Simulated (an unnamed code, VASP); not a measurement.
Y: VASP beside the unnamed code

Contents of INCAR:

```
SYSTEM = Y
ALGO = Normal
EDIFF = 1E-7
EDIFFG = -0.001
ENCUT = 600
IBRION = 2
ISIF = 3
ISMEAR = -1
LASPH = .True.
LCHARG = .False.
LREAL = .False.
LWAVE = .False.
NELM = 60
NSW = 80
PREC = Accurate
SIGMA = 0.15
```

Contents of KPOINTS:

```
k-points
0
Gamma
  12 12 6
  0 0 0
```

File POSCAR:

```
Y
1.0
    3.5482707538      0.0000000028      0.0000000000
   -1.7741353793      3.0728926109      0.0000000000
    0.0000000000      0.0000000000      5.4939439604
Y
2
Direct
    0.3333333333      0.6666666667      0.2500000000
    0.6666666667      0.3333333333      0.7500000000
```

Input for the unnamed code:

```yaml
crystal:
  lattice:
    - [3.548270749, 2.8e-09, 0.0]
    - [-1.7741353769, 3.0728926067, 0.0]
    - [0.0, 0.0, 5.4939439603]
  atoms:
    - { symbol: "Y", position: [0.3333333333, 0.6666666667, 0.25] }
    - { symbol: "Y", position: [0.6666666667, 0.3333333333, 0.75] }
basis:
  ecutwfc: 600.0
kpoints:
  mp_grid: { grid: [12, 12, 6] }
hamiltonian:
  xc: lda
  pseudopotentials: { kind: paw, paw: { folder: soft_1 } }
scf:
  occupations: { method: fermi_dirac, width: 0.15 }
output:
  forces: true
  stress: true
  eigenvalues: true
relax:
  adjacent_minimum: "off"
  f_tol: 0.001
  max_steps: 60
  cell: { stress_tol: 0.01 }
```

Alike in both runs: task relaxation of cell and atoms; functional LDA; k mesh 12 × 12 × 6; occupations fermi-dirac, width 0.15 eV; no spin polarisation.

|  | VASP | unnamed code |
| --- | --- | --- |
| version | VASP 6.6.1 | unnamed code |
| potentials or method | VASP PAW LDA potentials, release 64 (Y_sv), cutoff 600 eV | scalar-relativistic, plane waves, PAW |
| valence electrons in the cell | 22 | 22 |

|  | VASP | unnamed code | unnamed code less VASP |
| --- | --- | --- | --- |
| gap on the k mesh at the Fermi level, each at its own relaxed structure (eV) | none | none | - |
| relaxed volume (Å³/atom) | 29.98 | 30.08 | +0.098 |
| relaxed cell length with the largest relative difference (Å) | 3.534 | 3.538 | +0.0043 |

LDA's correlation is that of Perdew and Zunger in VASP and of Perdew and Wang (1992) in the unnamed code. A gap of «none» marks a metal or a gap that the smearing closes.

Run times:

|  | VASP | unnamed code |
| --- | --- | --- |
| wall time | not given | 4.1 s |
| run on | 1 core | 4 threads |
| processor | virtual AMD Turin | Intel Xeon 6975P-C (Granite Rapids) |
| launch command | `mpirun -np 1 vasp_std > vasp.out` | `dft run input.yaml --threads 4 --pin off --max-ram 10240MiB --backend cpu --events-out ev --progress --plain --runs-dir out` |

Each run was timed once on a host shared with other jobs, which can slow it. The unnamed code's time covers its whole relaxation, of 5 steps. The unnamed code was a development build. These times show the scale of the cost.
